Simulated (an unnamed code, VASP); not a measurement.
**V in VASP and in the unnamed code**

```
CELL_PARAMETERS angstrom
-1.51435 1.51435 1.51435
1.51435 -1.51435 1.51435
1.51435 1.51435 -1.51435
ATOMIC_POSITIONS crystal
V 0.00000 0.00000 0.00000
```

Alike in both runs: task single point; functional B3LYP; k mesh 6 × 6 × 6; occupations fermi-dirac, width 0.05 eV; collinear spin.

```csv
,VASP,unnamed code
version,VASP 6.6.1,unnamed code
potentials or method,"VASP PAW PBE potentials, release 64 (V_sv)",unnamed-code PAW
plane-wave cutoff (eV),400,420
valence electrons in the cell,13,13
```

The unnamed code gave:

```
gap on the k mesh at the Fermi level (eV)                     : none
pressure (GPa)                                                : -5.0
net moment per atom (μB)                                      : 0.78
size of the moment on the site where the two differ most (μB) : 0.61
```

Problem. What did VASP give for the same quantities?

Solution. gap on the k mesh at the Fermi level (eV): none; pressure (GPa): -5.8; net moment per atom (μB): 0.78; size of the moment on the site where the two differ most (μB): 0.64.

VASP's potentials were made for PBE, not for B3LYP. Site moments also hang on the region over which each program counts them. A gap of «none» marks a metal or a gap that the smearing closes.

The k mesh is coarse, so the values compare programs but aren't converged. Noted on the unnamed code's run: the magnetic or orbital state may not be the lowest.

Time and hardware:

- unnamed code: 28 s of wall time on 2 threads of an Intel Xeon at 2.7 GHz, started by `dft run input.yaml --threads 2 --pin off --max-ram 5632MiB --backend cpu --events-out ev --progress --plain --runs-dir out`.

Each run was timed once on a host shared with other jobs, which can slow it. A time includes anything else that the run computed. The unnamed code was a development build.
